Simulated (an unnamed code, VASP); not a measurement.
## Ba2IrO4: VASP beside the unnamed code

```xyz
7
Lattice="-2.0299 2.0299 6.7629 2.0299 -2.0299 6.7629 2.0299 2.0299 -6.7629" Properties=species:S:1:pos:R:3 pbc="T T T"
Ba    0.0000    0.0000    4.8004
Ba    0.0000    0.0000    8.7254
Ir    0.0000    0.0000    0.0000
O     0.0000    2.0299    0.0000
O     0.0000    0.0000    2.0858
O     0.0000    0.0000   11.4400
O     2.0299    0.0000    0.0000
```

Alike in both runs: task single point; functional r2SCAN; k mesh 9 × 9 × 9; occupations fermi-dirac, width 0.3 eV; no spin polarisation.

```csv
,VASP,unnamed code
version,VASP 6.6.1,unnamed code
potentials or method,"VASP PAW PBE potentials, release 64 (Ba_sv, Ir, O), cutoff 520 eV","plane waves, PAW"
valence electrons in the cell,53,61
```

|  | VASP | unnamed code | unnamed code less VASP |
| --- | --- | --- | --- |
| pressure (GPa) | -1.5 | -3.9 | -2.42 |
| traceless stress, the component that is largest in VASP (GPa) | -1.18 | -1.13 | +0.045 |

VASP's potentials were made for PBE, not for r2SCAN. VASP's potentials hold 53 valence electrons a cell and the unnamed code's 61, so a difference there can come from the potentials and not from the codes.

Neither program's run includes spin-orbit coupling.
